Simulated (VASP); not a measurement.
## BP: G0W0 quasiparticle levels with PBE

BP:

```xyz
2
Lattice="0.0000 2.2683 2.2683 2.2683 0.0000 2.2683 2.2683 2.2683 0.0000" Properties=species:S:1:pos:R:3 pbc="T T T"
B     0.0000    0.0000    0.0000
P     1.1342    1.1342    1.1342
```

```yaml
Program: VASP 6.6.1
Task: G0W0 quasiparticle levels
Functional: PBE
Potentials_or_basis: VASP PAW PBE potentials, release 64 (B_GW, P_GW)
Cutoff: 500 eV
k_mesh: 4 × 4 × 4
Occupations: gaussian, width 0.01 eV
Spin: no spin polarisation
Dipole_correction: no
GW_scheme: G0W0
GW_iterations: 1
Cutoff_of_the_response_function: 100
Frequency_points: 48
Empty_bands: 31
Further_INCAR_settings: ALGO = EVGW0; EDIFF = 1e-08; NBANDS = 35
```

| Item | Value |
| --- | --- |
| Quasiparticle gap | 1.83 eV |
| Least direct quasiparticle gap | 4.20 eV |
| Band gap of the starting levels on the mesh | 1.31 eV |
| Least direct gap of the starting levels on the mesh | 3.39 eV |

It took 15 s on 1 thread of Intel(R) Xeon(R) 6975P-C (Granite Rapids), on a shared host, peak memory 0.2 GiB.

Caveat: the k points lie up to 0.60 Å⁻¹ apart; bands, screening cutoff and mesh are small and nothing is extrapolated, so the quasiparticle values aren't converged.
